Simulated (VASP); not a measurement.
## Nb: relaxation of cell and atoms with PBEsol

Crystal: Nb.

```
CELL_PARAMETERS angstrom
3.73240 0.00000 0.00000
-1.86620 3.23235 0.00000
0.00000 0.00000 6.15846
ATOMIC_POSITIONS crystal
Nb 0.33333 0.66667 0.43750
Nb 0.66667 0.33333 0.93750
Nb 0.66667 0.33333 0.56250
Nb 0.33333 0.66667 0.06250
```

This isn't the form of Nb at room conditions, which is bcc.

```
Program                : VASP 6.6.1
Task                   : relaxation of cell and atoms
Functional             : PBEsol
Potentials or basis    : VASP PAW PBE potentials, release 64 (Nb_sv)
Cutoff                 : 600 eV
k mesh                 : 6 × 6 × 4
Occupations            : gaussian, width 0.1 eV
Spin                   : no spin polarisation
Dipole correction      : no
Further INCAR settings : ALGO = Normal; EDIFF = 1e-06; IBRION = 2; EDIFFG = -0.04; NSW = 90; ISIF = 3
```

```json
{"Relaxed volume": "18.49 Å³/atom", "Relaxed cell": "a = 3.049 Å, b = 3.049 Å, c = 9.187 Å, α = 90.00°, β = 90.00°, γ = 120.00°", "Space group after relaxing (to 0.1 Å)": "P6_3/mmc (No. 194)", "Pressure after relaxing": "0.0 GPa", "Largest force after relaxing": "0.025 eV/Å", "Band gap on the k mesh": "zero (bands 26 and 27 overlap by 0.08 eV)"}
```

Forces on the atoms (eV/Å):
```
Nb   0.000  0.000 -0.025
Nb   0.000  0.000 -0.025
Nb   0.000  0.000  0.025
Nb   0.000  0.000  0.025
```

Stress tensor (GPa, compression positive):
```
-0.07  0.00  0.00
 0.00 -0.07  0.00
 0.00  0.00  0.13
```

Final structure:
```
CELL_PARAMETERS angstrom
3.04904 0.00000 0.00000
-1.52452 2.64054 0.00000
0.00000 0.00000 9.18658
ATOMIC_POSITIONS crystal
Nb 0.33333 0.66667 0.38266
Nb 0.66667 0.33333 0.88266
Nb 0.66667 0.33333 0.61734
Nb 0.33333 0.66667 0.11734
```

Levels at points of the mesh, in eV from the Fermi level:
| k point | band 23 | band 24 | band 25 | band 26 | band 27 | band 28 | band 29 | band 30 |
| --- | --- | --- | --- | --- | --- | --- | --- | --- |
| (0.00, 0.00, 0.00) | -0.56 | -0.56 | -0.54 | -0.54 | 0.23 | 0.23 | 0.56 | 0.56 |
| (0.50, 0.00, 0.00) | -1.49 | -1.05 | -0.78 | -0.65 | 1.21 | 1.53 | 1.62 | 1.99 |
| (0.00, 0.00, 0.50) | -0.29 | -0.29 | -0.29 | -0.29 | -0.07 | -0.07 | -0.07 | -0.07 |
| (0.50, 0.00, 0.50) | -0.97 | -0.97 | -0.42 | -0.42 | 0.91 | 0.91 | 2.63 | 2.63 |

Wall time 18 min on 1 thread of Intel(R) Xeon(R) 6975P-C (Granite Rapids) (shared host), peak memory 0.22 GiB.

Caveat: a cell axis changed by over 15 % at a fixed basis, so the end point is rough; the PAW data sets were made with another functional, which shifts forces and pressure a little.
